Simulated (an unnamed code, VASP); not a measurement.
Two plane-wave programs on Ti

```xyz
1
Lattice="0.0000 2.0279 2.0178 2.0279 0.0000 2.0178 2.0279 2.0279 0.0000" Properties=species:S:1:pos:R:3 pbc="T T T"
Ti    0.0000    0.0000    0.0000
```

Change from the starting cell: strain -0.0050 x Voigt [0, 0, 1, 0, 0, 0], atoms carried along.

Alike in both runs: task single point; functional PBEsol; k mesh 26 × 26 × 26; occupations gaussian, width 0.15 eV; no spin polarisation.

```csv
,VASP,unnamed code
version,VASP 6.6.1,unnamed code
potentials or method,"VASP PAW PBE potentials, release 64 (Ti_sv)","scalar-relativistic, plane waves, PAW"
plane-wave cutoff (eV),520,420
valence electrons in the cell,12,12
```

VASP gave:

- gap on the k mesh at the Fermi level (eV): none
- pressure (GPa): 0.3
- traceless stress, the component that is largest in VASP (GPa): 0.12

Which values does the unnamed code return?

gap on the k mesh at the Fermi level (eV): none; pressure (GPa): 0.7; traceless stress, the component that is largest in VASP (GPa): 0.12.

VASP's potentials were made for PBE, not for PBEsol. A gap of «none» marks a metal or a gap that the smearing closes. The functional is the same, so the differences come from potentials, cutoffs and numerics.

How long it took:

|  | VASP | unnamed code |
| --- | --- | --- |
| wall time | not given | 26 s |
| run on | 1 core | 1 thread |
| processor | Intel Xeon 8259CL | Intel Xeon at 2.5 GHz (Skylake/Cascade Lake) |
| launch command | `mpirun -np 1 vasp_std > vasp.out` | `dft run input.yaml --threads 1 --pin off --max-ram 2560MiB --backend cpu --events-out ev --progress --plain --runs-dir out` |

Each time is that of a single run on a host shared with other jobs, which can slow it. A run may also have computed things that aren't shown. The unnamed code was a development build.
